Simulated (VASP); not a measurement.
# Ge (P6_3/mmc) in VASP: a series of runs, part 2 of 2

VASP 6.6.1. The steps go on from the part before.

## Step 4: Single point, PBE (volume scaled by 1.02)

The input, INCAR:

```
PREC = Accurate
ENCUT = 520
EDIFF = 1E-6
ISMEAR = -1
SIGMA = 0.05
LREAL = F
LASPH = T
NELM = 60
ALGO = Normal
ISIF = 2
LWAVE = F
LCHARG = F
GGA = PE
NBANDS = 36
```

The input, KPOINTS:

```
regular mesh
0
Gamma
  11 11 6
```

The input, POSCAR:

```
Ge
1.0
    4.0240606931      0.0000000000      0.0000000000
   -2.0120303466      3.4849387866      0.0000000000
    0.0000000000      0.0000000000      6.6430837134
Ge
4
Direct
    0.6666666667      0.3333333333      0.0629012500
    0.3333333333      0.6666666667      0.5629012500
    0.6666666667      0.3333333333      0.4370987500
    0.3333333333      0.6666666667      0.9370987500
```

Potentials or basis: VASP PAW PBE potentials, release 64 (Ge_d).

The run is started by

```sh
$ cat potpaw_PBE.64/Ge_d/POTCAR > POTCAR
$ mpirun -np 1 vasp_std > vasp.out
```

OUTCAR:

```text
PREC = Accurate
   ENCUT = 520
   EDIFF = 1E-6
   ISMEAR = -1
   LREAL = F
   LASPH = T
   NELM = 60
   ISIF = 2
   GGA = PE

 ion  position               nearest neighbor table
   1  0.667  0.333  0.063-   4 2.47   4 2.47   4 2.47   3 2.49
   2  0.333  0.667  0.563-   3 2.47   3 2.47   3 2.47   4 2.49
   3  0.667  0.333  0.437-   2 2.47   2 2.47   2 2.47   1 2.49
   4  0.333  0.667  0.937-   1 2.47   1 2.47   1 2.47   2 2.49

  LATTYP: Found a hexagonal cell.
 ALAT       =     4.0240606931
 C/A-ratio  =     1.6508408347

  Lattice vectors:

 A1 = (   4.0240606931,   0.0000000000,   0.0000000000)
 A2 = (  -2.0120303466,   3.4849387866,   0.0000000000)
 A3 = (   0.0000000000,   0.0000000000,   6.6430837134)

Analysis of symmetry for initial positions (statically):
=====================================================================
 Subroutine PRICEL returns:
 Original cell was already a primitive cell.

 Routine SETGRP: Setting up the symmetry group for a
 hexagonal supercell.

 Subroutine GETGRP returns: Found 24 space group operations
 (whereof 12 operations were pure point group operations)
 out of a pool of 24 trial point group operations.

The static configuration has the point symmetry D_3d.
 The point group associated with its full space group is D_6h.

Analysis of symmetry for dynamics (positions and initial velocities):
=====================================================================
 Subroutine PRICEL returns:
 Original cell was already a primitive cell.

 Routine SETGRP: Setting up the symmetry group for a
 hexagonal supercell.

 Subroutine GETGRP returns: Found 24 space group operations
 (whereof 12 operations were pure point group operations)
 out of a pool of 24 trial point group operations.

The dynamic configuration has the point symmetry D_3d.
 The point group associated with its full space group is D_6h.

 Subroutine INISYM returns: Found 24 space group operations
 (whereof 12 operations are pure point group operations),
 and found     1 'primitive' translations

----------------------------------------------------------------------------------------

                                     Primitive cell

  volume of cell :      93.1600

  direct lattice vectors                    reciprocal lattice vectors
     4.024060693  0.000000000  0.000000000     0.248505198  0.143474543  0.000000000
    -2.012030347  3.484938787  0.000000000     0.000000000  0.286949086  0.000000000
     0.000000000  0.000000000  6.643083713     0.000000000  0.000000000  0.150532500

  length of vectors
     4.024060693  4.024060693  6.643083713     0.286949086  0.286949086  0.150532500

  position of ions in fractional coordinates (direct lattice)
     0.666666667  0.333333333  0.062901250
     0.333333333  0.666666667  0.562901250
     0.666666667  0.333333333  0.437098750
     0.333333333  0.666666667  0.937098750

  ion indices of the primitive-cell ions
   primitive index   ion index
                 1           1
                 2           2
                 3           3
                 4           4

----------------------------------------------------------------------------------------

 KPOINTS: regular mesh

Automatic generation of k-mesh.
 Grid dimensions read from file:
 generate k-points for:   11   11    6

 Generating k-lattice:

  Cartesian coordinates                     Fractional coordinates (reciprocal lattice)
     0.022591382  0.013043140  0.000000000     0.090909091  0.000000000  0.000000000
     0.000000000  0.026086281  0.000000000     0.000000000  0.090909091  0.000000000
     0.000000000  0.000000000  0.025088750     0.000000000  0.000000000  0.166666667

  Length of vectors
     0.026086281  0.026086281  0.025088750

  Shift w.r.t. Gamma in fractional coordinates (k-lattice)
     0.000000000  0.000000000  0.000000000

 Subroutine IBZKPT returns following result:
 ===========================================

 Found     64 irreducible k-points:

 Following reciprocal coordinates:
            Coordinates               Weight
  0.000000  0.000000  0.000000      1.000000
  0.090909  0.000000  0.000000      6.000000
  0.181818  0.000000  0.000000      6.000000
  0.272727  0.000000  0.000000      6.000000
  0.363636  0.000000  0.000000      6.000000
  0.454545  0.000000  0.000000      6.000000
[... 16 lines left out ...]
  0.090909  0.090909  0.166667     12.000000
  0.181818  0.090909  0.166667     24.000000
 [... further k-points ...]
   k-points           NKPTS =     64   k-points in BZ     NKDIM =     64   number of bands    NBANDS=     36
   number of dos      NEDOS =    301   number of ions     NIONS =      4
   total plane-waves  NPLWV =  45000
   dimension x,y,z NGX =    30 NGY =   30 NGZ =   50
   dimension x,y,z NGXF=    60 NGYF=   60 NGZF=  100
   ions per type =               4
   NGX,Y,Z   is equivalent  to a cutoff of  12.39, 12.39, 12.51 a.u.
   NGXF,Y,Z  is equivalent  to a cutoff of  24.79, 24.79, 25.03 a.u.
 SYSTEM =  unknown system
   PREC   = accura    normal or accurate (medium, high low for compatibility)
   ISTART =      0    job   : 0-new  1-cont  2-samecut
   ICHARG =      2    charge: 1-file 2-atom 10-const
   ISPIN  =      1    spin polarized calculation?
   LNONCOLLINEAR =      F non collinear calculations
   LSORBIT =      F    spin-orbit coupling
   LASPH  =      T    aspherical Exc in radial PAW
   ENCUT  =  520.0 eV  38.22 Ry    6.18 a.u.   7.48  7.48 12.35*2*pi/ulx,y,z
   NELM   =     60;   NELMIN=  2; NELMDL= -5     # of ELM steps
   EDIFF  = 0.1E-05   stopping-criterion for ELM
   LREAL  =      F    real-space projection
   EDIFFG = 0.1E-04   stopping-criterion for IOM
   NSW    =      0    number of steps for IOM
   IBRION =     -1    ionic relax: 0-MD 1-quasi-New 2-CG
   NFREE  =      0    steps in history (QN), initial steepest desc. (CG)
   ISIF   =      2    stress and relaxation
   ISYM   =      2    0-nonsym 1-usesym 2-fastsym
   POTIM  = 0.5000    time-step for ionic-motion
   TEBEG  =    0.0;   TEEND  =   0.0 temperature during run
   PSTRESS=    0.0 pullay stress
   NELECT =      56.0000    total number of electrons
   NUPDOWN=      -1.0000    fix difference up-down
   EMIN   =  10.00;   EMAX   =-10.00  energy-range for DOS
   EFERMI =   0.00;   METHOD = LEGACY
   ISMEAR =    -1;   SIGMA  =   0.05  broadening in eV -4-tet -1-fermi 0-gaus
   EFERMI_NEDOS =   21; number of points for ismear=-14 and -15
   IALGO  =     38    algorithm
   IMIX   =      4    mixing-type and parameters
     AMIX     =   0.40;   BMIX     =  1.00
     AMIX_MAG =   1.60;   BMIX_MAG =  1.00
  volume/ion in A,a.u.               =      23.29       157.17
  Fermi-wavevector in a.u.,A,eV,Ry     =   1.381638  2.610918 25.972494  1.908924
  Thomas-Fermi vector in A             =   2.506404
   LORBIT       =      0    0 simple, 1 ext, 2 COOP (PROOUT), +10 PAW based schemes
   GGA     = PE    functional components
   LHFCALC =     F    Hartree Fock is set to
   AEXX    =    0.0000 exact exchange contribution
   IVDW    =     0    specifies the selected vdW correction
   LEPSILON=     F    determine dielectric tensor
   LRPA    =     F    only Hartree local field effects (RPA)
 non-spin polarized calculation
  energy-cutoff  :      520.00
  volume of cell :       93.16
 maximum number of plane-waves:      2539
 NGX is ok and might be reduce to    30
   NGX = 15   NGY = 15   NGZ = 25

 number of electron      56.0000030 magnetization

 Free energy of the ion-electron system (eV)
  ---------------------------------------------------
  ext. energy  EPLUGINS =         0.00000000
  ---------------------------------------------------
  free energy    TOTEN  =       -17.99181770 eV

  energy without entropy =      -17.99072960  energy(sigma->0) =      -17.99127365

 E-fermi :   4.7874     XC(G=0):  -9.7863

 val. band max:        4.7350014666   @ k =   0.0000   0.0000   0.1667
 cond. band min:       4.8853100263   @ k =   0.0000   0.0000   0.0000
 fundamental gap:      0.1503085598
 Fermi energy:         4.7873764690

 k-point     1 :       0.0000    0.0000    0.0000
  band No.  band energies     occupation
      1     -20.0932      2.00000
      2     -20.0932      2.00000
      3     -20.0571      2.00000
      4     -20.0571      2.00000
      5     -20.0570      2.00000
      6     -20.0445      2.00000
[... 28 lines left out ...]
     35       9.2865      0.00000
     36      10.8888      0.00000
[... 866 lines left out ...]
      6     -20.0259      2.00000
[... 28 lines left out ...]
     35      10.9315      0.00000
     36      11.5415      0.00000

 [... further k-points ...]
[... 5 lines left out ...]
  --------------------------------------------------------------------------------------
  -------------------------------------------------------------------------------------
  Total        0.8576884      0.8576884      0.8016444     -0.0000000     -0.0000000      0.0000000
  in kB       14.7506344     14.7506344     13.7867827     -0.0000000     -0.0000000      0.0000000
  external PRESSURE =      14.4293505 kB  Pullay stress =       0.0000000 kB

 VOLUME and BASIS-vectors are now :
 -----------------------------------------------------------------------------
  energy-cutoff  :      520.00
  volume of cell :       93.16
      direct lattice vectors                 reciprocal lattice vectors
     4.024060693  0.000000000  0.000000000     0.248505198  0.143474543  0.000000000
    -2.012030347  3.484938787  0.000000000     0.000000000  0.286949086  0.000000000
     0.000000000  0.000000000  6.643083713     0.000000000  0.000000000  0.150532500

 POSITION                                       TOTAL-FORCE (eV/Angst)
 -----------------------------------------------------------------------------------
      2.01203      1.16165      0.41786        -0.000000     -0.000000      0.001872
     -0.00000      2.32329      3.73940         0.000000     -0.000000      0.001872
      2.01203      1.16165      2.90368        -0.000000      0.000000     -0.001872
     -0.00000      2.32329      6.22523         0.000000     -0.000000     -0.001872
 -----------------------------------------------------------------------------------
    total drift:                               -0.000000      0.000000      0.000000

  FREE ENERGIE OF THE ION-ELECTRON SYSTEM (eV)
  ---------------------------------------------------
  free  energy   TOTEN  =       -17.9918176967 eV

  energy  without entropy=      -17.9907296015  energy(sigma->0) =      -17.99127365
```

OSZICAR:

```text
N       E                     dE             d eps       ncg     rms          rms(c)
DAV:   1     0.498194668618E+03    0.49819E+03   -0.28246E+04  5316   0.426E+03
DAV:   2     0.682340551444E+02   -0.42996E+03   -0.41902E+03  4608   0.804E+02
DAV:   3    -0.134524499588E+02   -0.81687E+02   -0.80641E+02  5052   0.207E+02
DAV:   4    -0.180579000549E+02   -0.46055E+01   -0.45879E+01  5372   0.568E+01
DAV:   5    -0.181527808291E+02   -0.94881E-01   -0.94842E-01  5140   0.908E+00    0.438E+00
DAV:   6    -0.180460060292E+02    0.10677E+00   -0.63829E-02  5144   0.202E+00    0.259E+00
DAV:   7    -0.179875073453E+02    0.58499E-01   -0.97583E-02  5036   0.220E+00    0.191E-01
DAV:   8    -0.179909173396E+02   -0.34100E-02   -0.12266E-02  5044   0.102E+00    0.864E-02
DAV:   9    -0.179917509481E+02   -0.83361E-03   -0.85059E-04  5076   0.129E-01    0.221E-02
DAV:  10    -0.179918062487E+02   -0.55301E-04   -0.82712E-05  5528   0.830E-02    0.767E-03
DAV:  11    -0.179918168476E+02   -0.10599E-04   -0.22796E-05  4076   0.247E-02    0.304E-03
DAV:  12    -0.179918176967E+02   -0.84911E-06   -0.20338E-06  3672   0.170E-02
   1 F= -.17991818E+02 E0= -.17991274E+02  d E =-.108810E-02
```

stdout:

```text
POSCAR found type information on POSCAR Ge
 POSCAR found :  1 types and       4 ions
 scaLAPACK will be used
 LDA part: xc-table for (Slater+PW92), standard interpolation
 POSCAR, INCAR and KPOINTS ok, starting setup
 FFT: planning ... GRIDC
 FFT: planning ... GRID_SOFT
 FFT: planning ... GRID
 WAVECAR not read
 entering main loop
```

Run time: 3.7 min. Hardware: 1 thread of AMD EPYC 7R13, shared host; peak memory 0.26 GiB.

What came out:

- Free energy: -17.9918 eV
- Pressure: 1.4 GPa

Stress tensor (GPa, compression positive):
```
1.48 0.00 0.00
0.00 1.48 0.00
0.00 0.00 1.38
```

Levels at points of the mesh, in eV from the Fermi level:
| k point | band 26 | band 27 | band 28 | band 29 | band 30 | band 31 |
| --- | --- | --- | --- | --- | --- | --- |
| (0.00, 0.00, 0.00) | -0.20 | -0.17 | -0.14 | 0.10 | 0.10 | 2.25 |
| (0.00, 0.00, 0.50) | -0.85 | -0.85 | -0.85 | 0.62 | 0.62 | 3.34 |

## Step 5: Overview

```tsv
cell	gap on the mesh (eV)	pressure (GPa)	largest force (eV/Å)
a = 3.944, b = 3.944, c = 6.510 Å, angles 90.0, 90.0, 120.0°, 4 atoms	none	6.1	0.02
a = 3.984, b = 3.984, c = 6.577 Å, angles 90.0, 90.0, 120.0°, 4 atoms	none	3.6	0.01
a = 4.024, b = 4.024, c = 6.643 Å, angles 90.0, 90.0, 120.0°, 4 atoms	-	1.4	-
```

Alike in all rows: task single point; level PBE; potentials or basis VASP PAW PBE potentials, release 64 (Ge_d); no spin polarisation; k mesh 11 × 11 × 6; cutoff (eV) 520; smearing fermi-dirac 0.05 eV.

Absolute energies hang on the potentials; compare differences alone.
